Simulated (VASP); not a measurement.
# Si2W (I4/mmm) in VASP: single point with LDA

Aim: the single point of Si2W with LDA.

Program: VASP 6.6.1. These are calculated values, not measurements. Logs are shortened: lines on timing, memory, paths and dates and some standing lists are left out, and cuts for length are marked.

## 1. The cell of the first run

It takes space group I4/mmm (No. 139, tetragonal). The conventional cell has a = 3.185 Å, b = 3.185 Å, c = 7.776 Å, α = 90.00°, β = 90.00°, γ = 90.00°. Within 3.4 Å of Si (site symmetry 4mm) lie 9 Si at 2.57 to 3.19 Å and 5 W at 2.59 to 2.60 Å. W (site symmetry 4/mmm) has 10 Si at 2.59 to 2.60 Å and 4 W at 3.19 Å within 3.4 Å.

## 2. Single point, LDA

Contents of INCAR:

```
ALGO     = Normal         # electronic algorithm
EDIFF    = 1E-6           # SCF threshold, eV
ENCUT    = 500            # plane-wave cutoff, eV
GGA      = CA             # functional
GGA_COMPAT= False        
ISIF     = 2              # what is computed and relaxed
ISMEAR   = -1             # smearing method
LASPH    = True           # aspherical terms in the spheres
LCHARG   = False          # write CHGCAR
LREAL    = False          # projectors in reciprocal space
LWAVE    = False          # write WAVECAR
NBANDS   = 18             # bands
NELM     = 120            # most SCF steps
PREC     = Accurate       # precision mode
SIGMA    = 0.15           # smearing width, eV
```

Contents of KPOINTS:

```
k-points
0
Gamma
  18 18 18
```

Contents of POSCAR:

```
Si2W
1.0
   -1.5925567445      1.5925567445      3.8881409623
    1.5925567445     -1.5925567445      3.8881409623
    1.5925567445      1.5925567445     -3.8881409623
Si W
2 1
Direct
    0.3345889257      0.3345889257      0.0000000000
    0.6654110743      0.6654110743      0.0000000000
    0.0000000000      0.0000000000      0.0000000000
```

Potentials or basis: VASP PAW LDA potentials, release 64 (Si, W_sv).

Run with:

```
$ cat potpaw_LDA.64/Si/POTCAR potpaw_LDA.64/W_sv/POTCAR > POTCAR
$ mpirun -np 1 vasp_std > vasp.out
```

OUTCAR:

```text
EDIFF = 1E-6
   ENCUT = 500
   GGA = CA
   ISIF = 2
   ISMEAR = -1
   LASPH = True
   LREAL = False
   NELM = 120
   PREC = Accurate

 ion  position               nearest neighbor table
   1  0.335  0.335  0.000-   2 2.57   3 2.59   3 2.59   3 2.59   3 2.59   3 2.60   2 2.61   2 2.61
                             2 2.61   2 2.61
   2  0.665  0.665  0.000-   1 2.57   3 2.59   3 2.59   3 2.59   3 2.59   3 2.60   1 2.61   1 2.61
                             1 2.61   1 2.61
   3  0.000  0.000  0.000-   2 2.59   2 2.59   2 2.59   1 2.59   2 2.59   1 2.59   1 2.59   1 2.59
                             1 2.60   2 2.60

  LATTYP: Found a body centered tetragonal cell.
 ALAT       =     3.1851134890
 C/A-ratio  =     2.4414457919

  Lattice vectors:

 A1 = (  -1.5925567445,   1.5925567445,   3.8881409623)
 A2 = (   1.5925567445,  -1.5925567445,   3.8881409623)
 A3 = (   1.5925567445,   1.5925567445,  -3.8881409623)

Analysis of symmetry for initial positions (statically):
=====================================================================
 Subroutine PRICEL returns:
 Original cell was already a primitive cell.

 Routine SETGRP: Setting up the symmetry group for a
 body centered tetragonal supercell.

 Subroutine GETGRP returns: Found 16 space group operations
 (whereof 16 operations were pure point group operations)
 out of a pool of 16 trial point group operations.

The static configuration has the point symmetry D_4h.

Analysis of symmetry for dynamics (positions and initial velocities):
=====================================================================
 Subroutine PRICEL returns:
 Original cell was already a primitive cell.

 Routine SETGRP: Setting up the symmetry group for a
 body centered tetragonal supercell.

 Subroutine GETGRP returns: Found 16 space group operations
 (whereof 16 operations were pure point group operations)
 out of a pool of 16 trial point group operations.

The dynamic configuration has the point symmetry D_4h.

 Subroutine INISYM returns: Found 16 space group operations
 (whereof 16 operations are pure point group operations),
 and found     1 'primitive' translations

----------------------------------------------------------------------------------------

                                     Primitive cell

  volume of cell :      39.4450

  direct lattice vectors                    reciprocal lattice vectors
    -1.592556744  1.592556744  3.888140962     0.000000000  0.313960555  0.128596161
     1.592556744 -1.592556744  3.888140962     0.313960555  0.000000000  0.128596161
     1.592556744  1.592556744 -3.888140962     0.313960555  0.313960555  0.000000000

  length of vectors
     4.493341086  4.493341086  4.493341086     0.339275998  0.339275998  0.444007275

  position of ions in fractional coordinates (direct lattice)
     0.334588926  0.334588926  0.000000000
     0.665411074  0.665411074  0.000000000
     0.000000000  0.000000000  0.000000000

  ion indices of the primitive-cell ions
   primitive index   ion index
                 1           1
                 2           2
                 3           3

----------------------------------------------------------------------------------------

 KPOINTS: k-points

Automatic generation of k-mesh.
 Grid dimensions read from file:
 generate k-points for:   18   18   18

 Generating k-lattice:

  Cartesian coordinates                     Fractional coordinates (reciprocal lattice)
     0.000000000  0.017442253  0.007144231     0.055555556 -0.000000000  0.000000000
     0.017442253  0.000000000  0.007144231    -0.000000000  0.055555556  0.000000000
     0.017442253  0.017442253  0.000000000     0.000000000  0.000000000  0.055555556

  Length of vectors
     0.018848667  0.018848667  0.024667071

  Shift w.r.t. Gamma in fractional coordinates (k-lattice)
     0.000000000  0.000000000  0.000000000

 Subroutine IBZKPT returns following result:
 ===========================================

 Found    480 irreducible k-points:

 Following reciprocal coordinates:
            Coordinates               Weight
  0.000000  0.000000  0.000000      1.000000
  0.055556 -0.000000  0.000000      8.000000
  0.111111 -0.000000  0.000000      8.000000
  0.166667  0.000000  0.000000      8.000000
  0.222222 -0.000000  0.000000      8.000000
  0.277778  0.000000  0.000000      8.000000
[... 16 lines left out ...]
 -0.277778  0.055556  0.000000     16.000000
 -0.222222  0.055556 -0.000000     16.000000
 [... further k-points ...]
   k-points           NKPTS =    480   k-points in BZ     NKDIM =    480   number of bands    NBANDS=     18
   number of dos      NEDOS =    301   number of ions     NIONS =      3
   total plane-waves  NPLWV =  46656
   dimension x,y,z NGX =    36 NGY =   36 NGZ =   36
   dimension x,y,z NGXF=    72 NGYF=   72 NGZF=   72
   ions per type =               2   1
   NGX,Y,Z   is equivalent  to a cutoff of  13.32, 13.32, 13.32 a.u.
   NGXF,Y,Z  is equivalent  to a cutoff of  26.64, 26.64, 26.64 a.u.
 SYSTEM =  unknown system
   PREC   = accura    normal or accurate (medium, high low for compatibility)
   ISTART =      0    job   : 0-new  1-cont  2-samecut
   ICHARG =      2    charge: 1-file 2-atom 10-const
   ISPIN  =      1    spin polarized calculation?
   LNONCOLLINEAR =      F non collinear calculations
   LSORBIT =      F    spin-orbit coupling
   LASPH  =      T    aspherical Exc in radial PAW
   ENCUT  =  500.0 eV  36.75 Ry    6.06 a.u.   8.19  8.19  8.19*2*pi/ulx,y,z
   NELM   =    120;   NELMIN=  2; NELMDL= -5     # of ELM steps
   EDIFF  = 0.1E-05   stopping-criterion for ELM
   LREAL  =      F    real-space projection
   EDIFFG = 0.1E-04   stopping-criterion for IOM
   NSW    =      0    number of steps for IOM
   IBRION =     -1    ionic relax: 0-MD 1-quasi-New 2-CG
   NFREE  =      0    steps in history (QN), initial steepest desc. (CG)
   ISIF   =      2    stress and relaxation
   ISYM   =      2    0-nonsym 1-usesym 2-fastsym
   POTIM  = 0.5000    time-step for ionic-motion
   TEBEG  =    0.0;   TEEND  =   0.0 temperature during run
   PSTRESS=    0.0 pullay stress
   NELECT =      22.0000    total number of electrons
   NUPDOWN=      -1.0000    fix difference up-down
   EMIN   =  10.00;   EMAX   =-10.00  energy-range for DOS
   EFERMI =   0.00;   METHOD = LEGACY
   ISMEAR =    -1;   SIGMA  =   0.15  broadening in eV -4-tet -1-fermi 0-gaus
   EFERMI_NEDOS =   21; number of points for ismear=-14 and -15
   IALGO  =     38    algorithm
   IMIX   =      4    mixing-type and parameters
     AMIX     =   0.40;   BMIX     =  1.00
     AMIX_MAG =   1.60;   BMIX_MAG =  1.00
  volume/ion in A,a.u.               =      13.15        88.73
  Fermi-wavevector in a.u.,A,eV,Ry     =   1.347571  2.546541 24.707481  1.815949
  Thomas-Fermi vector in A             =   2.475311
   LORBIT       =      0    0 simple, 1 ext, 2 COOP (PROOUT), +10 PAW based schemes
   GGA     = CA    functional components
   LHFCALC =     F    Hartree Fock is set to
   AEXX    =    0.0000 exact exchange contribution
   IVDW    =     0    specifies the selected vdW correction
   LEPSILON=     F    determine dielectric tensor
   LRPA    =     F    only Hartree local field effects (RPA)
 non-spin polarized calculation
  energy-cutoff  :      500.00
  volume of cell :       39.44
 maximum number of plane-waves:      1016
 NGX is ok and might be reduce to    36

 number of electron      21.9999999 magnetization

 Free energy of the ion-electron system (eV)
  ---------------------------------------------------
  ext. energy  EPLUGINS =         0.00000000
  ---------------------------------------------------
  free energy    TOTEN  =       -27.36737461 eV

  energy without entropy =      -27.33914055  energy(sigma->0) =      -27.35325758

 E-fermi :  12.2529     XC(G=0): -12.7647

 val. band max:       12.2218150680   @ k =  -0.3889   0.5000   0.3333
 cond. band min:      12.3029167253   @ k =  -0.4444   0.5000   0.2778
 fundamental gap:      0.0811016573
 Fermi energy:        12.2529385577

 k-point     1 :       0.0000    0.0000    0.0000
  band No.  band energies     occupation
      1     -61.1070      2.00000
      2     -25.6596      2.00000
      3     -25.6145      2.00000
      4     -25.6145      2.00000
      5      -1.9522      2.00000
      6       5.2697      2.00000
[... 10 lines left out ...]
     17      18.0676      0.00000
     18      18.0676      0.00000

 k-point     2 :       0.0556   -0.0000    0.0000
  band No.  band energies     occupation
      1     -61.1067      2.00000
      2     -25.6590      2.00000
      3     -25.6220      2.00000
      4     -25.6138      2.00000
      5      -1.8917      2.00000
      6       5.2788      2.00000
[... 10 lines left out ...]
     17      18.0713      0.00000
     18      18.2977      0.00000

 k-point     3 :       0.1111   -0.0000    0.0000
  band No.  band energies     occupation
      1     -61.1059      2.00000
      2     -25.6574      2.00000
      3     -25.6438      2.00000
      4     -25.6118      2.00000
      5      -1.7114      2.00000
      6       5.2961      2.00000
[... 10 lines left out ...]
     17      18.1289      0.00000
     18      18.8544      0.00000

 k-point     4 :       0.1667    0.0000    0.0000
  band No.  band energies     occupation
      1     -61.1047      2.00000
      2     -25.6771      2.00000
      3     -25.6548      2.00000
      4     -25.6088      2.00000
      5      -1.4158      2.00000
      6       5.2854      2.00000
[... 375 lines left out ...]
      4     -25.6046      2.00000
      5       0.0425      2.00000
      6       4.4832      2.00000
[... 10 lines left out ...]
     17      19.7065      0.00000
     18      20.6715      0.00000

 k-point    23 :      -0.2778    0.0556    0.0000
  band No.  band energies     occupation
      1     -61.1014      2.00000
      2     -25.7592      2.00000
      3     -25.6470      2.00000
      4     -25.6083      2.00000
      5      -0.5352      2.00000
      6       5.0654      2.00000
[... 10 lines left out ...]
     17      19.4378      0.00000
     18      20.4768      0.00000

 k-point    24 :      -0.2222    0.0556   -0.0000
  band No.  band energies     occupation
      1     -61.1030      2.00000
      2     -25.7166      2.00000
      3     -25.6503      2.00000
      4     -25.6124      2.00000
      5      -1.0231      2.00000
      6       5.4386      2.00000
[... 10 lines left out ...]
     17      18.7190      0.00000
     18      20.5810      0.00000

 [... further k-points ...]

------------------------ aborting loop because EDIFF is reached ----------------------------------------

  FORCE on cell =-STRESS in cart. coord.  units (eV):
  Direction    XX          YY          ZZ          XY          YZ          ZX
  --------------------------------------------------------------------------------------
  -------------------------------------------------------------------------------------
  Total        0.1871910      0.1871910      0.1975077      0.0000000      0.0000000     -0.0000000
  in kB        7.6033283      7.6033283      8.0223726      0.0000000      0.0000000     -0.0000000
  external PRESSURE =       7.7430097 kB  Pullay stress =       0.0000000 kB

 VOLUME and BASIS-vectors are now :
 -----------------------------------------------------------------------------
  energy-cutoff  :      500.00
  volume of cell :       39.44
      direct lattice vectors                 reciprocal lattice vectors
    -1.592556744  1.592556744  3.888140962     0.000000000  0.313960555  0.128596161
     1.592556744 -1.592556744  3.888140962     0.313960555  0.000000000  0.128596161
     1.592556744  1.592556744 -3.888140962     0.313960555  0.313960555  0.000000000

 POSITION                                       TOTAL-FORCE (eV/Angst)
 -----------------------------------------------------------------------------------
      0.00000      0.00000      2.60186        -0.000000     -0.000000     -0.013439
      0.00000      0.00000      5.17442         0.000000      0.000000      0.013439
      0.00000      0.00000      0.00000        -0.000000     -0.000000      0.000000
 -----------------------------------------------------------------------------------
    total drift:                                0.000000      0.000000      0.000000

  FREE ENERGIE OF THE ION-ELECTRON SYSTEM (eV)
  ---------------------------------------------------
  free  energy   TOTEN  =       -27.3673746145 eV

  energy  without entropy=      -27.3391405539  energy(sigma->0) =      -27.35325758
```

Run time: 7.5 min. Hardware: 1 thread of Intel Xeon (Emerald Rapids), shared host; peak memory 0.41 GiB.

Results:

```
Free energy            : -27.3674 eV
Pressure               : 0.8 GPa
Largest force          : 0.013 eV/Å
Band gap on the k mesh : zero (bands 11 and 12 overlap by 1.33 eV)
```

Forces on the atoms (eV/Å):
```
Si   0.000  0.000 -0.013
Si   0.000  0.000  0.013
W    0.000  0.000  0.000
```

Caveat: spin-orbit coupling is left out, which moves the levels of the heavy elements.

The gap in the log of VASP goes by the Fermi energy; the results here count the filled bands.